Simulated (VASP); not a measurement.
Set up this calculation in VASP 6.6.1, as the native input.

```yaml
Task: single point
Functional: PBEsol
Dispersion: D4
Potentials_or_basis: VASP PAW PBE potentials, release 64 (Te, Mo_sv)
Cutoff: 400 eV
k_mesh: 12 × 12 × 1
Occupations: gaussian, width 0.04 eV
Spin: no spin polarisation
Dipole_correction: yes
Further_INCAR_settings: ALGO = Normal; EDIFF = 1e-06; NBANDS = 20; NELMDL = -8
```

The structure of Te2Mo lies in POSCAR:

```
Te2Mo
1.0
    3.4897871658      0.0000000000      0.0000000000
   -1.7448935829      3.0222443394      0.0000000000
    0.0000000000      0.0000000000     24.2800000000
Te Mo
2 1
Direct
    0.6666666667      0.3333333333      0.3148357407
    0.6666666667      0.3333333333      0.4631497812
    0.3333333333      0.6666666667      0.3888721512
```

These files were run (other wordings do the same):

INCAR

```
PREC     = Accurate       # precision mode
ENCUT    = 400            # plane-wave cutoff, eV
EDIFF    = 1E-6           # SCF threshold, eV
ISMEAR   = 0              # smearing method
SIGMA    = 0.04           # smearing width, eV
LREAL    = F              # projectors in reciprocal space
LASPH    = T              # aspherical terms in the spheres
NELM     = 120            # most SCF steps
ALGO     = Normal         # electronic algorithm
ISIF     = 2              # what is computed and relaxed
LWAVE    = F              # write WAVECAR
LCHARG   = T              # write CHGCAR
LDIPOL   = T            
IDIPOL   = 3            
DIPOL    = 0.5 0.5 0.389
GGA      = PS             # functional
IVDW     = 13             # dispersion correction
LELF     = T              # ELF
LVHAR    = T            
LVACPOTAV= T            
NBANDS   = 20             # bands
GGA_COMPAT= F            
NELMDL   = -8
```

KPOINTS

```
Automatic mesh
0
Gamma
  12 12 1
```

Potentials or basis: VASP PAW PBE potentials, release 64 (Te, Mo_sv).

The run is started by

```sh
$ cat potpaw_PBE.64/Te/POTCAR potpaw_PBE.64/Mo_sv/POTCAR > POTCAR
$ mpirun -np 1 vasp_std > vasp.out
```

Results of the run:

```
Largest force              : 0.066 eV/Å
Band gap on the k mesh     : 1.20 eV
Dispersion energy per atom : -0.226 eV
```

Caveat: the PAW data sets were made with another functional, which shifts forces and pressure a little; spin-orbit coupling is left out, which moves the levels of the heavy elements.

Wall time 120 s on 1 thread of Intel Xeon 8481C, on a shared host, peak memory 0.31 GiB.
